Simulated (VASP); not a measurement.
Write the native input for VASP 6.6.1 that does the following.

```yaml
Task: single point
Functional: PBE
Potentials_or_basis: VASP PAW PBE potentials, release 64 (Li_sv, H)
Cutoff: 520 eV
k_mesh: 12 × 12 × 12
Occupations: gaussian, width 0.02 eV
Spin: no spin polarisation
Dipole_correction: no
Further_INCAR_settings: ALGO = Normal; EDIFF = 1e-06; NBANDS = 9
```

The structure of LiH lies in POSCAR:

```
LiH
1.0
    2.5073220994      0.0000000000      0.0000000000
    0.0000000000      2.5073220994      0.0000000000
    0.0000000000      0.0000000000      2.5073220994
Li H
1 1
Direct
    0.0000000000      0.0000000000      0.0000000000
    0.5000000000      0.5000000000      0.5000000000
```

One way to write it, as run:

INCAR

```
SYSTEM = LiH
ALGO = Normal
EDIFF = 1E-6
ENCUT = 520
GGA = PE
ISIF = 2
ISMEAR = 0
LASPH = .True.
LCHARG = .True.
LELF = .True.
LREAL = .False.
LVHAR = .True.
LWAVE = .False.
NBANDS = 9
NELM = 100
PREC = Accurate
SIGMA = 0.02
```

KPOINTS

```
k-points
0
Gamma
  12 12 12
  0 0 0
```

Potentials or basis: VASP PAW PBE potentials, release 64 (Li_sv, H).

Command:

```sh
$ cat potpaw_PBE.64/Li_sv/POTCAR potpaw_PBE.64/H/POTCAR > POTCAR
$ mpirun -np 1 vasp_std > vasp.out
```

Results of the run:

| Quantity | Value |
| --- | --- |
| Band gap on the k mesh | 0.73 eV, indirect (least direct gap 4.21 eV) |

It used 6.3 s of CPU time on 1 thread of Intel Xeon 6975P-C (shared host).
